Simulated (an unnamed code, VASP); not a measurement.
One calculation of CdSe, two programs

```
Cd Se
1.0
     3.74468    0.00000    0.00000
    -1.87234    3.24298    0.00000
     0.00000    0.00000    4.17571
Cd Se
1 1
Direct
  0.00000 0.00000 0.50000
  0.00000 0.00000 0.00000
```

Alike in both runs: task relaxation of cell and atoms; functional PBE; k mesh 6 × 6 × 4; occupations gaussian, width 0.1 eV; no spin polarisation.

|  | VASP | unnamed code |
| --- | --- | --- |
| version | VASP 6.6.1 | unnamed code |
| potentials or method | VASP PAW PBE potentials, release 64 (Cd, Se), cutoff 600 eV | scalar-relativistic, plane waves, PAW |
| valence electrons in the cell | 18 | 36 |

|  | VASP | unnamed code | unnamed code less VASP |
| --- | --- | --- | --- |
| gap on the k mesh at the Fermi level, each at its own relaxed structure (eV) | none | none | - |
| relaxed volume (Å³/atom) | 40.48 | 42.47 | +1.987 |
| relaxed length of the cell vector where the two differ most in proportion (Å) | 4.353 | 4.470 | +0.1174 |

A gap of «none» marks a metal or a gap that the smearing closes. VASP's potentials hold 18 valence electrons a cell and the unnamed code's 36, so a difference there can come from the potentials and not from the codes.

The k mesh is coarse, so the values compare programs but aren't converged. Noted on VASP's run: the volume moved by over 15 %.

How long it took:

|  | VASP | unnamed code |
| --- | --- | --- |
| wall time | not given | 16 s |
| run on | 1 core | 1 thread |
| processor | Intel Xeon 6975P-C (Granite Rapids) | Intel Xeon Platinum 8488C (Sapphire Rapids) |
| launch command | `mpirun -np 1 vasp_std > vasp.out` | `dft run input.yaml --threads 1 --pin off --max-ram 2560MiB --backend cpu --events-out ev --progress --plain --runs-dir out` |

Each time is that of a single run on a shared host, so it is rough. The unnamed code's time covers its whole relaxation, of 12 steps. The unnamed code was a development build. These times show the scale of the cost.
